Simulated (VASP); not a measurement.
Zr2N, 6 atoms in the cell. The typed cell holds 6 atoms: a = 5.412 Å, b = 5.369 Å, c = 3.332 Å, α = 89.64°, β = 90.22°, γ = 88.64°. 

| Property | Result |
| --- | --- |
| Program | VASP 6.6.1 |
| Task | single point |
| Functional | r2SCAN |
| Potentials or basis | VASP PAW PBE potentials, release 64 (Zr_sv, N) |
| Cutoff | 520 eV |
| k mesh | 1 × 1 × 1 |
| Occupations | gaussian, width 0.1 eV |
| Spin | no spin polarisation |
| Dipole correction | no |
| Further INCAR settings | ALGO = Normal; EDIFF = 1e-07; NBANDS = 38 |

Potentials or basis: VASP PAW PBE potentials, release 64 (Zr_sv, N).

Run with:

```console
$ cat potpaw_PBE.64/Zr_sv/POTCAR potpaw_PBE.64/N/POTCAR > POTCAR
$ cp INCAR.step1 INCAR
$ mpirun -np 1 vasp_gam > vasp.out
$ cp INCAR.step2 INCAR
$ mpirun -np 1 vasp_gam > vasp.out
```

Hardware: 1 thread of Intel Xeon 8259CL, with other jobs on the host.

**Question.** How long does it take, and how much memory?

**Answer.** Wall time 2.7 min on 1 thread of Intel Xeon 8259CL, on a shared host, peak memory 0.21 GiB. Counts: k points 1.
